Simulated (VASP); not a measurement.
BaTiO3: single point with LDA

BaTiO3:

```
CELL_PARAMETERS angstrom
2.78792 1.60960 2.28050
-2.78792 1.60960 2.28050
0.00000 -3.21921 2.28050
ATOMIC_POSITIONS crystal
Ba 0.02245 0.02245 0.02245
Ti 0.50934 0.50934 0.50934
O 0.49103 0.49103 0.98677
O 0.49103 0.98677 0.49103
O 0.98677 0.49103 0.49103
```

This cell differs from its parent crystal: all Ba atoms moved -0.150 Å, as atom 1 towards its neighbour atom 2 (Ti) at 3.360 Å.

```json
{
  "Program": "VASP 6.6.1",
  "Task": "single point",
  "Functional": "LDA",
  "Potentials or basis": "VASP PAW LDA potentials, release 64 (Ba_sv, Ti_sv, O)",
  "Cutoff": "600 eV",
  "k mesh": "6 × 6 × 6",
  "Occupations": "gaussian, width 0.05 eV",
  "Spin": "no spin polarisation"
}
```

```
Pressure               : 3.5 GPa
Largest force          : 1.255 eV/Å
Band gap on the k mesh : 2.11 eV (least direct gap 2.39 eV)
```

Forces on the atoms (eV/Å):
```
Ba   0.000  0.000 -1.255
Ti   0.000  0.000  0.488
O    0.000 -0.007  0.256
O   -0.006  0.003  0.256
O    0.006  0.003  0.256
```

Stress tensor (GPa, compression positive):
```
2.90 0.00 0.00
0.00 2.90 0.00
0.00 0.00 4.65
```

Levels at points of the mesh, in eV from the valence-band top:
| k point | band 17 | band 18 | band 19 | band 20 | band 21 | band 22 | band 23 | band 24 |
| --- | --- | --- | --- | --- | --- | --- | --- | --- |
| (0.00, 0.00, 0.00) | -1.17 | -0.37 | -0.27 | -0.27 | 2.11 | 2.11 | 2.24 | 4.54 |
| (0.50, 0.00, 0.00) | -1.90 | -1.68 | -0.85 | -0.80 | 2.27 | 3.79 | 3.88 | 4.53 |
| (0.50, 0.50, 0.00) | -1.66 | -0.82 | -0.80 | -0.09 | 3.85 | 3.87 | 4.25 | 5.27 |
| (0.50, 0.50, 0.50) | -2.30 | -0.07 | -0.07 | 0.00 | 4.50 | 4.56 | 4.56 | 6.92 |

Wall time 82 s on 1 thread of AMD EPYC (Zen 3), on a shared host, peak memory 0.17 GiB.

Caveat: the cell differs from its parent crystal (all Ba atoms moved -0.150 Å, as atom 1 towards its neighbour atom 2 (Ti) at 3.360 Å); the cell stands under pressure; spin-orbit coupling is left out, which moves the levels of the heavy elements; forces of over 1 eV/Å act on the atoms, so gaps and moduli don't describe the material at rest. A k mesh can miss the band edges.
